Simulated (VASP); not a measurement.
# ZnSe (F-43m) in VASP: a series of runs

The runs below take ZnSe through vibrations by perturbation theory, elastic constants, with PBEsol.

Everything below comes from runs of VASP 6.6.1. Logs are shortened: lines on timing, memory, paths and dates and some standing lists are left out, and cuts for length are marked.

### 1 The cell of the first run

Symmetry: F-43m, No. 216, cubic system. The conventional cell has a = 5.341 Å, b = 5.341 Å, c = 5.341 Å, α = 90.00°, β = 90.00°, γ = 90.00°. Zn (site symmetry -43m) has 4 Se at 2.31 Å within 3.1 Å. Se (site symmetry -43m) has 4 Zn at 2.31 Å within 3.1 Å.

### 2 Vibrations by perturbation theory, PBEsol

Contents of INCAR:

```
  ALGO = Normal
  EDIFF = 1E-8
  ENCUT = 520
  GGA = PS
  IBRION = 8
  ISIF = 2
  ISMEAR = 0
  LASPH = True
  LCHARG = False
  LEPSILON = True
  LREAL = False
  LWAVE = False
  NBANDS = 16
  NELM = 80
  NSW = 1
  PREC = Accurate
  SIGMA = 0.01
```

Contents of KPOINTS:

```
k-points
0
Gamma
  10 10 10
```

Contents of POSCAR:

```
ZnSe
1.0
    0.0000000000      2.6704388882      2.6704388882
    2.6704388882      0.0000000000      2.6704388882
    2.6704388882      2.6704388882      0.0000000000
Zn Se
1 1
Direct
    0.0000000000      0.0000000000      0.0000000000
    0.7500000000      0.7500000000      0.7500000000
```

Potentials or basis: VASP PAW PBE potentials, release 64 (Zn, Se).

Started as:

```bash
$ cat potpaw_PBE.64/Zn/POTCAR potpaw_PBE.64/Se/POTCAR > POTCAR
$ mpirun -np 1 vasp_std > vasp.out
```

OUTCAR:

```text
EDIFF = 1E-8
   ENCUT = 520
   GGA = PS
   IBRION = 8
   ISIF = 2
   ISMEAR = 0
   LASPH = True
   LEPSILON = True
   LREAL = False
   NELM = 80
   NSW = 1
   PREC = Accurate

 ion  position               nearest neighbor table
   1  0.000  0.000  0.000-   2 2.31   2 2.31   2 2.31   2 2.31
   2  0.750  0.750  0.750-   1 2.31   1 2.31   1 2.31   1 2.31

  LATTYP: Found a face centered cubic cell.
 ALAT       =     5.3408777764

  Lattice vectors:

 A1 = (   0.0000000000,   2.6704388882,   2.6704388882)
 A2 = (   2.6704388882,   0.0000000000,   2.6704388882)
 A3 = (   2.6704388882,   2.6704388882,   0.0000000000)

Analysis of symmetry for initial positions (statically):
=====================================================================
 Subroutine PRICEL returns:
 Original cell was already a primitive cell.

 Routine SETGRP: Setting up the symmetry group for a
 face centered cubic supercell.

 Subroutine GETGRP returns: Found 24 space group operations
 (whereof 24 operations were pure point group operations)
 out of a pool of 48 trial point group operations.

The static configuration has the point symmetry T_d .

Analysis of symmetry for dynamics (positions and initial velocities):
=====================================================================
 Subroutine PRICEL returns:
 Original cell was already a primitive cell.

 Routine SETGRP: Setting up the symmetry group for a
 face centered cubic supercell.

 Subroutine GETGRP returns: Found 24 space group operations
 (whereof 24 operations were pure point group operations)
 out of a pool of 48 trial point group operations.

The dynamic configuration has the point symmetry T_d .

 Subroutine INISYM returns: Found 24 space group operations
 (whereof 24 operations are pure point group operations),
 and found     1 'primitive' translations

----------------------------------------------------------------------------------------

[... 686 lines left out ...]
     0.00000 12.68746  0.01642

 MACROSCOPIC STATIC DIELECTRIC TENSOR (including local field effects in DFT)
 ------------------------------------------------------
           7.253886    -0.000000     0.000000
          -0.000000     7.253886    -0.000000
           0.000000    -0.000000     7.253886
 ------------------------------------------------------

 PIEZOELECTRIC TENSOR (including local field effects)  for field in x, y, z        (e  Angst)
          XX          YY          ZZ          XY          YZ          ZX
  --------------------------------------------------------------------------------
  x     0.00000    -0.00000     0.00000     0.00000     1.47326     0.00000
  y     0.00000     0.00000     0.00000     0.00000    -0.00000     1.47326
  z    -0.00000    -0.00000     0.00000     1.47326     0.00000     0.00000

 PIEZOELECTRIC TENSOR (including local field effects)  for field in x, y, z        (C/m^2)
          XX          YY          ZZ          XY          YZ          ZX
  --------------------------------------------------------------------------------
  x     0.00000    -0.00000     0.00000     0.00000     0.61974     0.00000
  y     0.00000     0.00000     0.00000     0.00000    -0.00000     0.61974
  z    -0.00000    -0.00000     0.00000     0.61974     0.00000     0.00000

 BORN EFFECTIVE CHARGES (including local field effects) (in |e|, cummulative output)
 ---------------------------------------------------------------------------------
 ion    1
    1     1.77424    -0.00000    -0.00000
    2    -0.00000     1.77424     0.00000
    3    -0.00000     0.00000     1.77424
 ion    2
    1    -1.77424     0.00000     0.00000
    2     0.00000    -1.77424    -0.00000
    3     0.00000     0.00000    -1.77424

 INTERNAL STRAIN TENSOR FOR ION    2 for displacements in x,y,z  (eV/Angst):
          X           Y           Z          XY          YZ          ZX
  --------------------------------------------------------------------------------
  x    -0.00000     0.00000     0.00000     0.00000    12.68746     0.00000
  y    -0.00000     0.00000    -0.00000     0.00000     0.00000    12.68746
  z     0.00000     0.00000    -0.00000    12.68746     0.00000     0.00000

 SECOND DERIVATIVES (NOT SYMMETRIZED)
 ------------------------------------
               1X          1Y          1Z          2X          2Y          2Z
  1X    -9.828194   -0.000000   -0.000000    9.828194    0.000000    0.000000
  1Y    -0.000000   -9.828194   -0.000000    0.000000    9.828194    0.000000
  1Z    -0.000000   -0.000000   -9.828194    0.000000    0.000000    9.828194
  2X     9.777680    0.000000    0.000000   -9.777680   -0.000000   -0.000000
  2Y     0.000000    9.777680    0.000000   -0.000000   -9.777680   -0.000000
  2Z     0.000000    0.000000    9.777680   -0.000000   -0.000000   -9.777680

 Eigenvectors and eigenvalues of the dynamical matrix
 ----------------------------------------------------

   1 f  =    8.185231 THz    51.429321 2PiTHz  273.029908 cm-1    33.851379 meV
             X         Y         Z           dx          dy          dz
      0.000000  0.000000  0.000000    -0.740459   -0.000000    0.000000
      4.005658  4.005658  4.005658     0.672101   -0.000000    0.000000
[... 21 lines left out ...]
   6 f/i=    0.010495 THz     0.065943 2PiTHz    0.350082 cm-1     0.043405 meV
             X         Y         Z           dx          dy          dz
      0.000000  0.000000  0.000000    -0.000000   -0.000000   -0.672101
      4.005658  4.005658  4.005658     0.000000    0.000000   -0.740459

--------------------------------------------------------------------------------------------------------

 MACROSCOPIC STATIC DIELECTRIC TENSOR IONIC CONTRIBUTION
 ------------------------------------------------------
           1.525645    -0.000000    -0.000000
          -0.000000     1.525645     0.000000
          -0.000000     0.000000     1.525645
 ------------------------------------------------------

 ELASTIC MODULI CONTR FROM IONIC RELAXATION (kBar)
 Direction    XX          YY          ZZ          XY          YZ          ZX
 --------------------------------------------------------------------------------
 XX          -0.0000      0.0000      0.0000     -0.0000      0.0000      0.0000
 YY           0.0000     -0.0000      0.0000     -0.0000     -0.0000     -0.0000
 ZZ           0.0000      0.0000     -0.0000      0.0000     -0.0000      0.0000
 XY          -0.0000     -0.0000      0.0000   -691.4653     -0.0000      0.0000
 YZ           0.0000     -0.0000     -0.0000     -0.0000   -691.4653      0.0000
 ZX           0.0000     -0.0000      0.0000     -0.0000      0.0000   -691.4653
 --------------------------------------------------------------------------------

 PIEZOELECTRIC TENSOR IONIC CONTR  for field in x, y, z        (C/m^2)
          XX          YY          ZZ          XY          YZ          ZX
  --------------------------------------------------------------------------------
  x     0.00000    -0.00000    -0.00000     0.00000    -0.96646     0.00000
  y     0.00000    -0.00000     0.00000    -0.00000     0.00000    -0.96646
  z    -0.00000    -0.00000     0.00000    -0.96646     0.00000    -0.00000
```

OSZICAR:

```text
N       E                     dE             d eps       ncg     rms          rms(c)
DAV:   1     0.884813046180E+02    0.88481E+02   -0.90223E+03  1504   0.137E+03
DAV:   2    -0.144107743511E+01   -0.89922E+02   -0.84614E+02  1640   0.263E+02
DAV:   3    -0.678832138624E+01   -0.53472E+01   -0.53263E+01  1880   0.623E+01
DAV:   4    -0.682626042350E+01   -0.37939E-01   -0.37935E-01  1832   0.545E+00
[... 171 lines left out ...]
RMM:   8    -0.814352351635E-01   -0.20050E-05   -0.61516E-08 10306   0.221E-04    0.432E-05
RMM:   9    -0.814353119433E-01   -0.76780E-07   -0.90308E-09 10177   0.804E-05    0.972E-06
RMM:  10    -0.814352570933E-01    0.54850E-07   -0.57936E-09  9758   0.200E-05    0.283E-06
RMM:  11    -0.814352509537E-01    0.61396E-08   -0.94496E-10  9261   0.101E-05    0.205E-06
 Linear response finished
```

stdout:

```text
POSCAR found type information on POSCAR ZnSe
 POSCAR found :  2 types and       2 ions
 scaLAPACK will be used
 -----------------------------------------------------------------------------
|                                                                             |
|                                                                             |
|     You enforced a specific xc type in the INCAR file but a different       |
[... 45 lines left out ...]
 force on displaced ion       1 direction 1 :  -9.828  -0.000  -0.000
 Born effective charge ion    1 direction 1 :   1.768   0.000   0.000
 Linear response progress:
 first order change of Fermi-energy   0.82780E-01
 force on displaced ion       2 direction 1 :  -9.778  -0.000  -0.000
 Born effective charge ion    2 direction 1 :  -1.780   0.000   0.000
 Born effective charges drift removed
 Linear response finished
```

Run time: 13 min. Hardware: 1 thread of Intel Xeon Platinum 8259CL at 2.50GHz (Skylake/Cascade Lake), shared host; peak memory 0.38 GiB.

Results:

```yaml
Electronic_dielectric_tensor_diagonal: 7.25
Born_charges_mean_of_the_diagonal: Zn +1.77; Se -1.77 e
Highest_phonon_frequency_at_Γ_LO-TO_splitting_left_out: 273 cm⁻¹
```

Phonon frequencies in cm⁻¹ (negative: imaginary):
```tsv
q point	frequencies
(0.000, 0.000, 0.000)	0 0 0 273 273 273
```

Electronic dielectric tensor:
```
7.25 0.00 0.00
0.00 7.25 0.00
0.00 0.00 7.25
```

Born effective charge tensors (e):
atom 1, Zn
```
1.77 0.00 0.00
0.00 1.77 0.00
0.00 0.00 1.77
```
atom 2, Se
```
-1.77  0.00  0.00
 0.00 -1.77  0.00
 0.00  0.00 -1.77
```

Caveat: the cell wasn't relaxed at this level first, which shifts response properties; the PAW data sets were made with another functional, which shifts forces and pressure a little.

### 3 Elastic constants, PBEsol

This run uses another cell than the first one, of 20.26 Å³/atom, 1.064 times its volume.

Contents of INCAR:

```
SYSTEM = ZnSe
ALGO = Normal ; EDIFF = 1E-8
ENCUT = 600 ; GGA = PS
IBRION = 6 ; ISIF = 3
ISMEAR = 0 ; LASPH = .True.
LCHARG = .False. ; LREAL = .False.
LWAVE = .False. ; NBANDS = 16
NELM = 100 ; NFREE = 2
NSW = 1 ; POTIM = 0.015
PREC = Accurate ; SIGMA = 0.01
```

Contents of KPOINTS:

```
k-points
0
Gamma
  8 8 8
  0 0 0
```

Contents of POSCAR:

```
ZnSe
1.0
    0.0000000000      2.7260562757      2.7260562757
    2.7260562757      0.0000000000      2.7260562757
    2.7260562757      2.7260562757      0.0000000000
Zn Se
1 1
Direct
    0.0000000000      0.0000000000      0.0000000000
    0.7500000000      0.7500000000      0.7500000000
```

Potentials or basis: VASP PAW PBE potentials, release 64 (Zn, Se).

Started as:

```bash
$ cat potpaw_PBE.64/Zn/POTCAR potpaw_PBE.64/Se/POTCAR > POTCAR
$ mpirun -np 1 vasp_std > vasp.out
```

It took 13 min on 1 thread of Intel Xeon Platinum 8259CL at 2.50GHz (Skylake/Cascade Lake), shared host; peak memory 0.34 GiB.

It converged, with:

```
Elastic constants C11, C12, C44                         : 122, 91, 39 GPa
Voigt bulk modulus                                      : 101 GPa
Highest phonon frequency at Γ, LO-TO splitting left out : 248 cm⁻¹
```

Phonon frequencies in cm⁻¹ (negative: imaginary):
```
              q point        frequencies
(0.000, 0.000, 0.000)  0 0 0 248 248 248
```

Elastic tensor in Voigt notation (GPa, in the Cartesian axes of the cell as first typed):
```
122  91  91   0   0   0
 91 122  91   0   0   0
 91  91 122   0   0   0
  0   0   0  39   0   0
  0   0   0   0  39   0
  0   0   0   0   0  39
```

Clamped-ion elastic tensor (GPa):
```
122  91  91   0   0   0
 91 122  91   0   0   0
 91  91 122   0   0   0
  0   0   0  87   0   0
  0   0   0   0  87   0
  0   0   0   0   0  87
```

Pressure term: the cell is under a pressure of 8.4 GPa, the mean of the first three numbers on the first "in kB" line of OUTCAR. By the convention of its IBRION = 6 tables, VASP leaves the pressure out of the nine constants of the upper-left block (C11, C12, …, C33). The slopes of stress against strain, which give the moduli and decide stability, include it. So 8.4 GPa was added to those nine, and the others, such as C44, are unchanged. That makes C11 122 GPa in place of 114, and the Voigt bulk modulus 101 GPa in place of 93.

Caveat: the cell is under stress, which shifts elastic constants; the PAW data sets were made with another functional, which shifts forces and pressure a little.
